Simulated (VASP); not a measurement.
Sn: single point with RPBE+D4

Sn:

```
Sn
1.0
    -2.91802    2.91802    1.58047
     2.91802   -2.91802    1.58047
     2.91802    2.91802   -1.58047
Sn
2
Direct
  0.00000 0.00000 0.00000
  0.75000 0.25000 0.50000
```

```json
{"Program": "VASP 6.6.1", "Task": "single point", "Functional": "RPBE", "Dispersion": "D4", "Potentials or basis": "VASP PAW PBE potentials, release 64 (Sn_d)", "Cutoff": "520 eV", "k mesh": "9 × 9 × 9", "Occupations": "fermi-dirac, width 0.05 eV", "Spin": "no spin polarisation", "Dipole correction": "no", "Further INCAR settings": "ALGO = Normal; EDIFF = 1e-07; NBANDS = 21"}
```

- Pressure: 0.0 GPa
- Band gap on the k mesh: zero (bands 14 and 15 overlap by 4.08 eV)
- Dispersion energy per atom: -0.775 eV

Levels at points of the mesh, in eV from the Fermi level:
```csv
k point,band 12,band 13,band 14,band 15,band 16,band 17
"(0.00, 0.00, 0.00)",-3.64,-2.05,-2.05,2.88,6.22,6.22
```

It took 34 s on 1 thread of Intel(R) Xeon(R) 6975P-C (Granite Rapids) (shared host), peak memory 0.24 GiB.

Caveat: the PAW data sets were made with another functional, which shifts forces and pressure a little; spin-orbit coupling is left out, which moves the levels of the heavy elements.
